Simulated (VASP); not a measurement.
# SbBr2N2 (Cmmm) in VASP: single point with r2SCAN

Aim: the single point of SbBr2N2 with r2SCAN.

Program: VASP 6.6.1. These are calculated values, not measurements. Logs are shortened: lines on timing, memory, paths and dates and some standing lists are left out, and cuts for length are marked.

## 1. The cell of the first run

Symmetry: Cmmm, No. 65, orthorhombic system. Conventional cell: a = 8.367 Å, b = 8.367 Å, c = 4.183 Å, α = 90.00°, β = 90.00°, γ = 90.00°. Sb (site symmetry mmm) has 2 N at 2.09 Å within 2.8 Å. N (site symmetry 2mm) has 1 Sb at 2.09 Å within 2.8 Å. Within 3.9 Å of Br (site symmetry m2m) lie 2 Sb at 2.96 Å and 8 N at 3.62 Å.

## 2. Single point, r2SCAN

File POSCAR:

```
SbBr2N2
1.0
    4.1834510000      4.1834510000      0.0000000000
    4.1834510000     -4.1834510000      0.0000000000
    0.0000000000      0.0000000000     -4.1834510000
Sb N Br
1 2 2
Direct
    0.0000000000      0.0000000000      0.0000000000
    0.2500000000      0.7500000000      0.0000000000
    0.7500000000      0.2500000000      0.0000000000
    0.2500000000      0.2500000000      0.5000000000
    0.7500000000      0.7500000000      0.5000000000
```

File INCAR.step1:

```
ALGO = Normal
EDIFF = 1E-5
ENCUT = 770
GGA = PE
GGA_COMPAT = F
ISMEAR = -1
LASPH = T
LCHARG = F
LREAL = F
LWAVE = T
NBANDS = 28
NELM = 120
PREC = Accurate
SIGMA = 0.1
```

File INCAR.step2:

```
ALGO = Normal
EDIFF = 1E-6
ENCUT = 770
GGA_COMPAT = F
ISIF = 2
ISMEAR = -1
ISTART = 1
LASPH = T
LCHARG = T
LELF = T
LMIXTAU = T
LREAL = F
LVHAR = T
LWAVE = F
METAGGA = R2SCAN
NBANDS = 28
NELM = 120
PREC = Accurate
SIGMA = 0.1
```

File KPOINTS:

```
k-points
0
Gamma
  3 3 4
```

Potentials or basis: VASP PAW PBE potentials, release 64 (Sb_d_GW, N, Br).

Run with:

```console
> cat potpaw_PBE.64/Sb_d_GW/POTCAR potpaw_PBE.64/N/POTCAR potpaw_PBE.64/Br/POTCAR > POTCAR
> cp INCAR.step1 INCAR
> mpirun -np 1 vasp_std > vasp.out
> cp INCAR.step2 INCAR
> mpirun -np 1 vasp_std > vasp.out
```

OUTCAR:

```text
EDIFF = 1E-6
   ENCUT = 770
   ISIF = 2
   ISMEAR = -1
   ISTART = 1
   LASPH = T
   LREAL = F
   METAGGA = R2SCAN
   NELM = 120
   PREC = Accurate

 ion  position               nearest neighbor table
   1  0.000  0.000  0.000-   2 2.09   3 2.09   4 2.96   5 2.96   4 2.96   5 2.96
   2  0.250  0.750  0.000-   1 2.09
   3  0.750  0.250  0.000-   1 2.09
   4  0.250  0.250  0.500-   1 2.96   1 2.96
   5  0.750  0.750  0.500-   1 2.96   1 2.96

  LATTYP: Found a simple tetragonal cell.
 ALAT       =     5.9162931417
 C/A-ratio  =     0.7071067812

  Lattice vectors:

 A1 = (   4.1834510000,   4.1834510000,   0.0000000000)
 A2 = (   4.1834510000,  -4.1834510000,   0.0000000000)
 A3 = (   0.0000000000,   0.0000000000,  -4.1834510000)

Analysis of symmetry for initial positions (statically):
=====================================================================
 Subroutine PRICEL returns:
 Original cell was already a primitive cell.

 Routine SETGRP: Setting up the symmetry group for a
 simple tetragonal supercell.

 Subroutine GETGRP returns: Found  8 space group operations
 (whereof  8 operations were pure point group operations)
 out of a pool of 16 trial point group operations.

The static configuration has the point symmetry D_2h.

Analysis of symmetry for dynamics (positions and initial velocities):
=====================================================================
 Subroutine PRICEL returns:
 Original cell was already a primitive cell.

 Routine SETGRP: Setting up the symmetry group for a
 simple tetragonal supercell.

 Subroutine GETGRP returns: Found  8 space group operations
 (whereof  8 operations were pure point group operations)
 out of a pool of 16 trial point group operations.

The dynamic configuration has the point symmetry D_2h.

 Subroutine INISYM returns: Found  8 space group operations
 (whereof  8 operations are pure point group operations),
 and found     1 'primitive' translations

----------------------------------------------------------------------------------------

                                     Primitive cell

  volume of cell :     146.4313

  direct lattice vectors                    reciprocal lattice vectors
     4.183451000  4.183451000  0.000000000     0.119518551  0.119518551  0.000000000
     4.183451000 -4.183451000  0.000000000     0.119518551 -0.119518551  0.000000000
     0.000000000  0.000000000 -4.183451000     0.000000000  0.000000000 -0.239037101

  length of vectors
     5.916293142  5.916293142  4.183451000     0.169024755  0.169024755  0.239037101

  position of ions in fractional coordinates (direct lattice)
     0.000000000  0.000000000  0.000000000
     0.250000000  0.750000000  0.000000000
     0.750000000  0.250000000  0.000000000
     0.250000000  0.250000000  0.500000000
     0.750000000  0.750000000  0.500000000

  ion indices of the primitive-cell ions
   primitive index   ion index
                 1           1
                 2           2
                 3           3
                 4           4
                 5           5

----------------------------------------------------------------------------------------

 KPOINTS: k-points

Automatic generation of k-mesh.
 Grid dimensions read from file:
 generate k-points for:    3    3    4

 Generating k-lattice:

  Cartesian coordinates                     Fractional coordinates (reciprocal lattice)
     0.039839517  0.039839517  0.000000000     0.333333333  0.000000000  0.000000000
     0.039839517 -0.039839517  0.000000000     0.000000000  0.333333333  0.000000000
     0.000000000  0.000000000 -0.059759275     0.000000000  0.000000000  0.250000000

  Length of vectors
     0.056341585  0.056341585  0.059759275

  Shift w.r.t. Gamma in fractional coordinates (k-lattice)
     0.000000000  0.000000000  0.000000000

 Subroutine IBZKPT returns following result:
 ===========================================

 Found     12 irreducible k-points:

 Following reciprocal coordinates:
            Coordinates               Weight
  0.000000  0.000000  0.000000      1.000000
  0.333333  0.000000  0.000000      4.000000
  0.333333  0.333333  0.000000      2.000000
 -0.333333  0.333333  0.000000      2.000000
  0.000000  0.000000  0.250000      2.000000
  0.333333  0.000000  0.250000      8.000000
  0.333333  0.333333  0.250000      4.000000
 -0.333333  0.333333  0.250000      4.000000
  0.000000  0.000000  0.500000      1.000000
  0.333333  0.000000  0.500000      4.000000
  0.333333  0.333333  0.500000      2.000000
 -0.333333  0.333333  0.500000      2.000000
   k-points           NKPTS =     12   k-points in BZ     NKDIM =     12   number of bands    NBANDS=     28
   number of dos      NEDOS =    301   number of ions     NIONS =      5
   total plane-waves  NPLWV = 116640
   dimension x,y,z NGX =    54 NGY =   54 NGZ =   40
   dimension x,y,z NGXF=   108 NGYF=  108 NGZF=   80
   ions per type =               1   2   2
   NGX,Y,Z   is equivalent  to a cutoff of  15.17, 15.17, 15.90 a.u.
   NGXF,Y,Z  is equivalent  to a cutoff of  30.35, 30.35, 31.79 a.u.
 SYSTEM =  unknown system
   PREC   = accura    normal or accurate (medium, high low for compatibility)
   ISTART =      1    job   : 0-new  1-cont  2-samecut
   ICHARG =      0    charge: 1-file 2-atom 10-const
   ISPIN  =      1    spin polarized calculation?
   LNONCOLLINEAR =      F non collinear calculations
   LSORBIT =      F    spin-orbit coupling
   LASPH  =      T    aspherical Exc in radial PAW
   ENCUT  =  770.0 eV  56.59 Ry    7.52 a.u.  13.39 13.39  9.47*2*pi/ulx,y,z
   NELM   =    120;   NELMIN=  2; NELMDL=  0     # of ELM steps
   EDIFF  = 0.1E-05   stopping-criterion for ELM
   LREAL  =      F    real-space projection
   EDIFFG = 0.1E-04   stopping-criterion for IOM
   NSW    =      0    number of steps for IOM
   IBRION =     -1    ionic relax: 0-MD 1-quasi-New 2-CG
   NFREE  =      0    steps in history (QN), initial steepest desc. (CG)
   ISIF   =      2    stress and relaxation
   ISYM   =      2    0-nonsym 1-usesym 2-fastsym
   POTIM  = 0.5000    time-step for ionic-motion
   TEBEG  =    0.0;   TEEND  =   0.0 temperature during run
   PSTRESS=    0.0 pullay stress
   NELECT =      39.0000    total number of electrons
   NUPDOWN=      -1.0000    fix difference up-down
   EMIN   =  10.00;   EMAX   =-10.00  energy-range for DOS
   EFERMI =   0.00;   METHOD = LEGACY
   ISMEAR =    -1;   SIGMA  =   0.10  broadening in eV -4-tet -1-fermi 0-gaus
   EFERMI_NEDOS =   21; number of points for ismear=-14 and -15
   IALGO  =     38    algorithm
   IMIX   =      4    mixing-type and parameters
     AMIX     =   0.40;   BMIX     =  1.00
     AMIX_MAG =   1.60;   BMIX_MAG =  1.00
  volume/ion in A,a.u.               =      29.29       197.63
  Fermi-wavevector in a.u.,A,eV,Ry     =   1.053299  1.990447 15.094832  1.109439
  Thomas-Fermi vector in A             =   2.188415
   LORBIT       =      0    0 simple, 1 ext, 2 COOP (PROOUT), +10 PAW based schemes
   METAGGA = R2SCAN    functional components
   LHFCALC =     F    Hartree Fock is set to
   AEXX    =    0.0000 exact exchange contribution
   IVDW    =     0    specifies the selected vdW correction
   LEPSILON=     F    determine dielectric tensor
   LRPA    =     F    only Hartree local field effects (RPA)
 non-spin polarized calculation
  energy-cutoff  :      770.00
  volume of cell :      146.43
 maximum number of plane-waves:      7135
 NGX is ok and might be reduce to    54

 number of electron      38.9999995 magnetization

 Free energy of the ion-electron system (eV)
  ---------------------------------------------------
  ext. energy  EPLUGINS =         0.00000000
  ---------------------------------------------------
  free energy    TOTEN  =       -61.59512905 eV

  energy without entropy =      -61.20498324  energy(sigma->0) =      -61.40005614

 E-fermi :  -0.9052     XC(G=0):  -8.3367

 val. band max:       -0.9096500600   @ k =  -0.3333   0.3333   0.5000
 cond. band min:      -0.9041152616   @ k =  -0.3333   0.3333   0.5000
 fundamental gap:      0.0055347983
 Fermi energy:        -0.9051880929

 k-point     1 :       0.0000    0.0000    0.0000
  band No.  band energies     occupation
      1     -31.0146      2.00000
      2     -31.0054      2.00000
      3     -30.8596      2.00000
      4     -30.7938      2.00000
      5     -30.7927      2.00000
      6     -15.8745      2.00000
[... 20 lines left out ...]
     27       6.6194      0.00000
     28       9.6965      0.00000

 k-point     2 :       0.3333    0.0000    0.0000
  band No.  band energies     occupation
      1     -31.0146      2.00000
      2     -31.0054      2.00000
      3     -30.8596      2.00000
      4     -30.7938      2.00000
      5     -30.7927      2.00000
      6     -15.7884      2.00000
[... 20 lines left out ...]
     27       7.5661      0.00000
     28       9.6212      0.00000

 k-point     3 :       0.3333    0.3333    0.0000
  band No.  band energies     occupation
      1     -31.0146      2.00000
      2     -31.0054      2.00000
      3     -30.8596      2.00000
      4     -30.7938      2.00000
      5     -30.7927      2.00000
      6     -15.7132      2.00000
[... 20 lines left out ...]
     27       7.8144      0.00000
     28       9.0229      0.00000

 k-point     4 :      -0.3333    0.3333    0.0000
  band No.  band energies     occupation
      1     -31.0146      2.00000
      2     -31.0054      2.00000
      3     -30.8596      2.00000
      4     -30.7938      2.00000
      5     -30.7927      2.00000
      6     -15.7250      2.00000
[... 20 lines left out ...]
     27       8.5290      0.00000
     28       9.0104      0.00000

 k-point     5 :       0.0000    0.0000    0.2500
  band No.  band energies     occupation
      1     -31.0125      2.00000
      2     -31.0070      2.00000
      3     -30.8586      2.00000
      4     -30.7944      2.00000
      5     -30.7926      2.00000
      6     -15.6512      2.00000
[... 20 lines left out ...]
     27       7.3949      0.00000
     28       9.0764      0.00000

 k-point     6 :       0.3333    0.0000    0.2500
  band No.  band energies     occupation
      1     -31.0125      2.00000
      2     -31.0070      2.00000
      3     -30.8586      2.00000
      4     -30.7944      2.00000
      5     -30.7926      2.00000
      6     -15.5770      2.00000
[... 20 lines left out ...]
     27       8.1347      0.00000
     28       8.9119      0.00000

 k-point     7 :       0.3333    0.3333    0.2500
  band No.  band energies     occupation
      1     -31.0125      2.00000
      2     -31.0070      2.00000
      3     -30.8586      2.00000
      4     -30.7944      2.00000
      5     -30.7926      2.00000
      6     -15.5151      2.00000
[... 20 lines left out ...]
     27       8.0054      0.00000
     28       8.9509      0.00000

 k-point     8 :      -0.3333    0.3333    0.2500
  band No.  band energies     occupation
      1     -31.0125      2.00000
      2     -31.0070      2.00000
      3     -30.8586      2.00000
      4     -30.7944      2.00000
      5     -30.7926      2.00000
      6     -15.5280      2.00000
[... 20 lines left out ...]
     27       8.6449      0.00000
     28       8.9512      0.00000

 k-point     9 :       0.0000    0.0000    0.5000
  band No.  band energies     occupation
      1     -31.0104      2.00000
      2     -31.0087      2.00000
      3     -30.8576      2.00000
      4     -30.7950      2.00000
      5     -30.7926      2.00000
      6     -15.2934      2.00000
[... 20 lines left out ...]
     27       8.4242      0.00000
     28       8.4992      0.00000

 k-point    10 :       0.3333    0.0000    0.5000
  band No.  band energies     occupation
      1     -31.0104      2.00000
      2     -31.0087      2.00000
      3     -30.8576      2.00000
      4     -30.7950      2.00000
      5     -30.7926      2.00000
      6     -15.2505      2.00000
[... 20 lines left out ...]
     27       8.7167      0.00000
     28       9.0173      0.00000

 k-point    11 :       0.3333    0.3333    0.5000
  band No.  band energies     occupation
      1     -31.0104      2.00000
      2     -31.0087      2.00000
      3     -30.8576      2.00000
      4     -30.7950      2.00000
      5     -30.7925      2.00000
      6     -15.2209      2.00000
[... 20 lines left out ...]
     27       9.0367      0.00000
     28       9.1994      0.00000

 k-point    12 :      -0.3333    0.3333    0.5000
  band No.  band energies     occupation
      1     -31.0104      2.00000
      2     -31.0087      2.00000
      3     -30.8576      2.00000
      4     -30.7950      2.00000
      5     -30.7925      2.00000
      6     -15.2390      2.00000
[... 20 lines left out ...]
     27       9.0719      0.00000
     28       9.2435      0.00000

------------------------ aborting loop because EDIFF is reached ----------------------------------------

  FORCE on cell =-STRESS in cart. coord.  units (eV):
  Direction    XX          YY          ZZ          XY          YZ          ZX
  --------------------------------------------------------------------------------------
  -------------------------------------------------------------------------------------
  Total       -4.6928115     -9.8889379     -4.0703825      0.0000000      0.0000000      0.0000000
  in kB      -51.3463569   -108.1997301    -44.5360558      0.0000000      0.0000000      0.0000000
  external PRESSURE =     -68.0273809 kB  Pullay stress =       0.0000000 kB

 VOLUME and BASIS-vectors are now :
 -----------------------------------------------------------------------------
  energy-cutoff  :      770.00
  volume of cell :      146.43
      direct lattice vectors                 reciprocal lattice vectors
     4.183451000  4.183451000  0.000000000     0.119518551  0.119518551  0.000000000
     4.183451000 -4.183451000  0.000000000     0.119518551 -0.119518551  0.000000000
     0.000000000  0.000000000 -4.183451000     0.000000000  0.000000000 -0.239037101

 POSITION                                       TOTAL-FORCE (eV/Angst)
 -----------------------------------------------------------------------------------
      0.00000      0.00000      0.00000         0.000000      0.000000      0.000000
      4.18345     -2.09173      0.00000         0.000000     -1.995999      0.000000
      4.18345      2.09173      0.00000         0.000000      1.995999     -0.000000
      2.09173      0.00000     -2.09173        -0.694063      0.000000      0.000000
      6.27518      0.00000     -2.09173         0.694063      0.000000      0.000000
 -----------------------------------------------------------------------------------
    total drift:                                0.000000     -0.000000     -0.000000

  FREE ENERGIE OF THE ION-ELECTRON SYSTEM (eV)
  ---------------------------------------------------
  free  energy   TOTEN  =       -61.5951290452 eV

  energy  without entropy=      -61.2049832413  energy(sigma->0) =      -61.40005614
```

Run time: 3.9 min. Hardware: 1 thread of Intel Xeon 6975P-C (Granite Rapids), shared host; peak memory 0.43 GiB.

What came out:

```yaml
Free_energy: -61.5951 eV
Pressure: -6.8 GPa
Largest_force: 1.996 eV/Å
Band_gap_on_the_k_mesh: zero (an odd number of electrons rules out a gap without spin polarisation)
```

Forces on the atoms (eV/Å):
```
Sb   0.000  0.000  0.000
N    0.000 -1.996  0.000
N    0.000  1.996  0.000
Br  -0.694  0.000  0.000
Br   0.694  0.000  0.000
```

Stress tensor (GPa, compression positive):
```
 -5.13   0.00   0.00
  0.00 -10.82   0.00
  0.00   0.00  -4.45
```

Caveat: the k points lie up to 0.38 Å⁻¹ apart, too coarse for converged energies and pressures of a metal; the PAW data sets were made with another functional, which shifts forces and pressure a little; spin-orbit coupling is left out, which moves the levels of the heavy elements; an odd number of electrons without spin polarisation forces a metal; a magnetic or distorted state may lie lower.
